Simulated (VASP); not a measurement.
# Al in VASP: single point with PBE+D3(BJ)

Aim: the single point of Al with PBE+D3(BJ).

Everything below comes from runs of VASP 6.6.1. Logs are shortened: lines on timing, memory, paths and dates and some standing lists are left out, and cuts for length are marked.

**1. The cell of the first run**

The cell holds a slab with vacuum, 3 atoms: a = 2.816 Å, b = 2.816 Å, c = 28.498 Å, α = 90.00°, β = 90.00°, γ = 120.00°.

**2. Single point, PBE+D3(BJ)**

Contents of INCAR:

```
PREC     = Accurate       # precision mode
ENCUT    = 400            # plane-wave cutoff, eV
EDIFF    = 1E-6           # SCF threshold, eV
ISMEAR   = 1              # smearing method
SIGMA    = 0.1            # smearing width, eV
LREAL    = F              # projectors in reciprocal space
LASPH    = T              # aspherical terms in the spheres
NELM     = 120            # most SCF steps
ALGO     = Normal         # electronic algorithm
ISIF     = 2              # what is computed and relaxed
LWAVE    = F              # write WAVECAR
LCHARG   = F              # write CHGCAR
LDIPOL   = T            
IDIPOL   = 3            
DIPOL    = 0.5 0.5 0.327
GGA      = PE             # functional
IVDW     = 12             # dispersion correction
NBANDS   = 12             # bands
GGA_COMPAT= F            
NELMDL   = -8
```

Contents of KPOINTS:

```
regular mesh
0
Gamma
  15 15 1
```

Contents of POSCAR:

```
Al
1.0
    2.8155365913     -0.0000000286      0.0000000000
   -1.4077682709      2.4383262277      0.0000000000
    0.0000000000      0.0000000000     28.4977557599
Al
3
Direct
    0.0000000000      0.0000000000      0.2456333776
    0.6666666667      0.3333333333      0.3267974999
    0.3333333333      0.6666666667      0.4080130109
```

Potentials or basis: VASP PAW PBE potentials, release 64 (Al).

The run is started by

```sh
$ cat potpaw_PBE.64/Al/POTCAR > POTCAR
$ mpirun -np 1 vasp_std > vasp.out
```

OUTCAR:

```text
PREC = Accurate
   ENCUT = 400
   EDIFF = 1E-6
   ISMEAR = 1
   LREAL = F
   LASPH = T
   NELM = 120
   ISIF = 2
   GGA = PE
   IVDW = 12
   NELMDL = -8
 IVDW          = 12

 ion  position               nearest neighbor table
   1  0.000  0.000  0.246-   2 2.83   2 2.83   2 2.83
   2  0.667  0.333  0.327-   1 2.83   1 2.83   1 2.83   3 2.83   3 2.83   3 2.83
   3  0.333  0.667  0.408-   2 2.83   2 2.83   2 2.83

  LATTYP: Found a hexagonal cell.
 ALAT       =     2.8155365913
 C/A-ratio  =    10.1216073156

  Lattice vectors:

 A1 = (   2.8155365913,  -0.0000000286,   0.0000000000)
 A2 = (  -1.4077682709,   2.4383262277,   0.0000000000)
 A3 = (   0.0000000000,   0.0000000000,  28.4977557599)

Analysis of symmetry for initial positions (statically):
=====================================================================
 Subroutine PRICEL returns:
 Original cell was already a primitive cell.

 Routine SETGRP: Setting up the symmetry group for a
 hexagonal supercell.

 Subroutine GETGRP returns: Found  6 space group operations
 (whereof  6 operations were pure point group operations)
 out of a pool of 24 trial point group operations.

The static configuration has the point symmetry C_3v.

Analysis of symmetry for dynamics (positions and initial velocities):
=====================================================================
 Subroutine PRICEL returns:
 Original cell was already a primitive cell.

 Routine SETGRP: Setting up the symmetry group for a
 hexagonal supercell.

 Subroutine GETGRP returns: Found  6 space group operations
 (whereof  6 operations were pure point group operations)
 out of a pool of 24 trial point group operations.

The dynamic configuration has the point symmetry C_3v.

 Subroutine INISYM returns: Found  6 space group operations
 (whereof  6 operations are pure point group operations),
 and found     1 'primitive' translations

----------------------------------------------------------------------------------------

                                     Primitive cell

  volume of cell :     195.6427

  direct lattice vectors                    reciprocal lattice vectors
     2.815536591 -0.000000029  0.000000000     0.355172087  0.205058695  0.000000000
    -1.407768271  2.438326228  0.000000000     0.000000004  0.410117397  0.000000000
     0.000000000  0.000000000 28.497755760     0.000000000  0.000000000  0.035090483

  length of vectors
     2.815536591  2.815536591 28.497755760     0.410117397  0.410117397  0.035090483

  position of ions in fractional coordinates (direct lattice)
     0.000000000  0.000000000  0.245633378
     0.666666667  0.333333333  0.326797500
     0.333333333  0.666666667  0.408013011

  ion indices of the primitive-cell ions
   primitive index   ion index
                 1           1
                 2           2
                 3           3

----------------------------------------------------------------------------------------

 KPOINTS: regular mesh

Automatic generation of k-mesh.
 Grid dimensions read from file:
 generate k-points for:   15   15    1

 Generating k-lattice:

  Cartesian coordinates                     Fractional coordinates (reciprocal lattice)
     0.023678139  0.013670580  0.000000000     0.066666667  0.000000000  0.000000000
     0.000000000  0.027341160  0.000000000     0.000000000  0.066666667  0.000000000
     0.000000000  0.000000000  0.035090483     0.000000000  0.000000000  1.000000000

  Length of vectors
     0.027341160  0.027341160  0.035090483

  Shift w.r.t. Gamma in fractional coordinates (k-lattice)
     0.000000000  0.000000000  0.000000000

 Subroutine IBZKPT returns following result:
 ===========================================

 Found     27 irreducible k-points:

 Following reciprocal coordinates:
            Coordinates               Weight
  0.000000  0.000000  0.000000      1.000000
  0.066667  0.000000  0.000000      6.000000
  0.133333 -0.000000  0.000000      6.000000
  0.200000  0.000000  0.000000      6.000000
  0.266667 -0.000000  0.000000      6.000000
  0.333333 -0.000000  0.000000      6.000000
[... 16 lines left out ...]
  0.333333  0.200000  0.000000     12.000000
  0.400000  0.200000  0.000000      6.000000
 [... further k-points ...]
   k-points           NKPTS =     27   k-points in BZ     NKDIM =     27   number of bands    NBANDS=     12
   number of dos      NEDOS =    301   number of ions     NIONS =      3
   total plane-waves  NPLWV =  62208
   dimension x,y,z NGX =    18 NGY =   18 NGZ =  192
   dimension x,y,z NGXF=    36 NGYF=   36 NGZF=  384
   ions per type =               3
   NGX,Y,Z   is equivalent  to a cutoff of  10.63, 10.63, 11.20 a.u.
   NGXF,Y,Z  is equivalent  to a cutoff of  21.26, 21.26, 22.40 a.u.
 SYSTEM =  unknown system
   PREC   = accura    normal or accurate (medium, high low for compatibility)
   ISTART =      0    job   : 0-new  1-cont  2-samecut
   ICHARG =      2    charge: 1-file 2-atom 10-const
   ISPIN  =      1    spin polarized calculation?
   LNONCOLLINEAR =      F non collinear calculations
   LSORBIT =      F    spin-orbit coupling
   LASPH  =      T    aspherical Exc in radial PAW
   ENCUT  =  400.0 eV  29.40 Ry    5.42 a.u.   4.59  4.59 46.47*2*pi/ulx,y,z
   NELM   =    120;   NELMIN=  2; NELMDL= -8     # of ELM steps
   EDIFF  = 0.1E-05   stopping-criterion for ELM
   LREAL  =      F    real-space projection
   EDIFFG = 0.1E-04   stopping-criterion for IOM
   NSW    =      0    number of steps for IOM
   IBRION =     -1    ionic relax: 0-MD 1-quasi-New 2-CG
   NFREE  =      0    steps in history (QN), initial steepest desc. (CG)
   ISIF   =      2    stress and relaxation
   ISYM   =      2    0-nonsym 1-usesym 2-fastsym
   POTIM  = 0.5000    time-step for ionic-motion
   TEBEG  =    0.0;   TEEND  =   0.0 temperature during run
   PSTRESS=    0.0 pullay stress
   NELECT =       9.0000    total number of electrons
   NUPDOWN=      -1.0000    fix difference up-down
   EMIN   =  10.00;   EMAX   =-10.00  energy-range for DOS
   EFERMI =   0.00;   METHOD = LEGACY
   ISMEAR =     1;   SIGMA  =   0.10  broadening in eV -4-tet -1-fermi 0-gaus
   EFERMI_NEDOS =   21; number of points for ismear=-14 and -15
   IALGO  =     38    algorithm
   IMIX   =      4    mixing-type and parameters
     AMIX     =   0.40;   BMIX     =  1.00
     AMIX_MAG =   1.60;   BMIX_MAG =  1.00
  volume/ion in A,a.u.               =      65.21       440.09
  Fermi-wavevector in a.u.,A,eV,Ry     =   0.586590  1.108494  4.681595  0.344088
  Thomas-Fermi vector in A             =   1.633131
   LORBIT       =      0    0 simple, 1 ext, 2 COOP (PROOUT), +10 PAW based schemes
   GGA     = PE    functional components
   LHFCALC =     F    Hartree Fock is set to
   AEXX    =    0.0000 exact exchange contribution
   IVDW    =    12    specifies the selected vdW correction
   LEPSILON=     F    determine dielectric tensor
   LRPA    =     F    only Hartree local field effects (RPA)
 non-spin polarized calculation
 Methfessel and Paxton  Order N= 1 SIGMA  =   0.10
  energy-cutoff  :      400.00
  volume of cell :      195.64
 maximum number of plane-waves:      3602
   NGX =  9   NGY =  9   NGZ = 93

 dipolmoment           0.000000      0.000000      0.000012 electrons x Angstroem

 number of electron       9.0000000 magnetization

 dipolmoment           0.000000      0.000000     -0.000023 electrons x Angstroem

 Free energy of the ion-electron system (eV)
  ---------------------------------------------------
  ext. energy  EPLUGINS =         0.00000000
  ---------------------------------------------------
  free energy    TOTEN  =       -10.55800498 eV

  energy without entropy =      -10.55496791  energy(sigma->0) =      -10.55699262

 E-fermi :  -0.8187     XC(G=0):  -3.1699

 val. band max:       -0.8210238655   @ k =   0.3333   0.0667   0.0000
 cond. band min:      -0.8095129879   @ k =   0.3333   0.2667   0.0000
 fundamental gap:      0.0115108777
 Fermi energy:        -0.8187009800

 k-point     1 :       0.0000    0.0000    0.0000
  band No.  band energies     occupation
      1     -11.6149      2.00000
      2      -9.8976      2.00000
      3      -7.2284      2.00000
      4      -4.0882      2.00000
      5      -0.5315     -0.00037
      6       1.9998      0.00000
      7       2.8596      0.00000
      8       3.2709      0.00000
      9       3.3989      0.00000
     10       4.4330      0.00000
     11       4.5018      0.00000
     12       6.0699      0.00000

 k-point     2 :       0.0667    0.0000    0.0000
  band No.  band energies     occupation
      1     -11.5046      2.00000
      2      -9.7881      2.00000
      3      -7.1194      2.00000
      4      -3.9842      2.00000
      5      -0.4279     -0.00000
      6       2.1066      0.00000
      7       2.9707      0.00000
      8       3.3820      0.00000
      9       3.5092      0.00000
     10       4.5397      0.00000
     11       4.6117      0.00000
     12       6.1727      0.00000

 k-point     3 :       0.1333   -0.0000    0.0000
  band No.  band energies     occupation
      1     -11.1743      2.00000
      2      -9.4605      2.00000
      3      -6.7931      2.00000
      4      -3.6727      2.00000
      5      -0.1201     -0.00000
      6       2.4221      0.00000
      7       3.3027      0.00000
      8       3.7140      0.00000
      9       3.8370      0.00000
     10       4.8442      0.00000
     11       4.9374      0.00000
     12       6.1087      0.00000

 k-point     4 :       0.2000    0.0000    0.0000
  band No.  band energies     occupation
      1     -10.6257      2.00000
      2      -8.9163      2.00000
      3      -6.2525      2.00000
      4      -3.1543      2.00000
      5       0.3751     -0.00000
      6       2.8653      0.00000
      7       3.6602      0.00000
      8       3.9127      0.00000
      9       4.2862      0.00000
     10       4.4302      0.00000
     11       5.1428      0.00000
     12       5.4344      0.00000

 k-point     5 :       0.2667   -0.0000    0.0000
  band No.  band energies     occupation
      1      -9.8613      2.00000
      2      -8.1586      2.00000
      3      -5.5032      2.00000
      4      -2.4329      2.00000
      5       0.7727     -0.00000
      6       1.5965      0.00000
      7       2.8965      0.00000
      8       3.7706      0.00000
      9       4.6445      0.00000
     10       5.0457      0.00000
     11       5.1260      0.00000
     12       5.3808      0.00000
[... 228 lines left out ...]
      1      -8.6690      2.00000
      2      -6.9779      2.00000
      3      -4.3467      2.00000
      4      -1.3216      2.00000
      5       0.7331     -0.00000
      6       0.7371     -0.00000
      7       2.0933      0.00000
      8       2.2587      0.00000
      9       3.2160      0.00000
     10       4.5276      0.00000
     11       5.2360      0.00000
     12       5.4868      0.00000

 k-point    22 :       0.2667    0.2000    0.0000
  band No.  band energies     occupation
      1      -7.5947      2.00000
      2      -5.9168      2.00000
      3      -3.3458      2.00000
      4      -1.2950      2.00000
      5      -0.2773     -0.00000
      6       0.3142     -0.00000
      7       0.3939     -0.00000
      8       1.9168      0.00000
      9       3.1867      0.00000
     10       3.6189      0.00000
     11       4.5760      0.00000
     12       6.0027      0.00000

 k-point    23 :       0.3333    0.2000    0.0000
  band No.  band energies     occupation
      1      -6.3186      2.00000
      2      -4.6671      2.00000
      3      -3.2557      2.00000
      4      -2.0796      2.00000
      5      -1.3460      2.00000
      6      -0.1334     -0.00000
      7       1.0681     -0.00000
      8       1.1830      0.00000
      9       1.9678      0.00000
     10       3.9478      0.00000
     11       4.3258      0.00000
     12       5.0197      0.00000

 k-point    24 :       0.4000    0.2000    0.0000
  band No.  band energies     occupation
      1      -4.8984      2.00000
      2      -4.8040      2.00000
      3      -3.4950      2.00000
      4      -2.8804      2.00000
      5      -0.7973      0.64717
      6      -0.6558     -0.04349
      7       0.4012     -0.00000
      8       1.7166      0.00000
      9       2.4792      0.00000
     10       2.5029      0.00000
     11       4.2272      0.00000
     12       5.8173      0.00000

 [... further k-points ...]

------------------------ aborting loop because EDIFF is reached ----------------------------------------

 vacuum level on the upper side and lower side of the slab       (xc-potential included)        -0.020        -0.017

 Edisp (eV)   -0.70857

 E8    (eV) :    -0.3318

  FORCE on cell =-STRESS in cart. coord.  units (eV):
  Direction    XX          YY          ZZ          XY          YZ          ZX
  --------------------------------------------------------------------------------------
  -------------------------------------------------------------------------------------
  Total      -0.65759    -0.65759    -0.09935     0.00000     0.00000     0.00000
  in kB      -5.38521    -5.38521    -0.81358     0.00000     0.00000     0.00000
  external pressure =       -3.86 kB  Pullay stress =        0.00 kB

 VOLUME and BASIS-vectors are now :
 -----------------------------------------------------------------------------
  energy-cutoff  :      400.00
  volume of cell :      195.64
      direct lattice vectors                 reciprocal lattice vectors
     2.815536591 -0.000000029  0.000000000     0.355172087  0.205058695  0.000000000
    -1.407768271  2.438326228  0.000000000     0.000000004  0.410117397  0.000000000
     0.000000000  0.000000000 28.497755760     0.000000000  0.000000000  0.035090483

 POSITION                                       TOTAL-FORCE (eV/Angst)
 -----------------------------------------------------------------------------------
      0.00000      0.00000      7.00000        -0.000000      0.000000      0.017329
      1.40777      0.81278      9.31300         0.000000      0.000000      0.004750
      0.00000      1.62555     11.62746        -0.000000     -0.000000     -0.022078
 -----------------------------------------------------------------------------------
    total drift:                               -0.000000     -0.000000     -0.000006

  FREE ENERGIE OF THE ION-ELECTRON SYSTEM (eV)
  ---------------------------------------------------
  free  energy   TOTEN  =       -11.2665772216 eV

  energy  without entropy=      -11.2635401487  energy(sigma->0) =      -11.26556486

 vacuum level on the upper side and lower side of the slab         2.937         2.938
```

It took 40 s on 1 thread of Intel Xeon 8481C, shared host; peak memory 0.24 GiB.

What came out:

```yaml
Free_energy: -11.2666 eV
Largest_force: 0.022 eV/Å
Band_gap_on_the_k_mesh: zero (an odd number of electrons rules out a gap without spin polarisation)
Dispersion_energy_per_atom: -0.236 eV
```

Forces in eV/Å, atoms in the order of the input:
```
Al   0.000  0.000  0.017
Al   0.000  0.000  0.005
Al   0.000  0.000 -0.022
```

Levels at points of the mesh, in eV from the Fermi level:
```tsv
k point	band 1	band 2	band 3	band 4	band 5	band 6	band 7	band 8	band 9
(0.00, 0.00, 0.00)	-10.80	-9.08	-6.41	-3.27	0.29	2.82	3.68	4.09	4.22
```
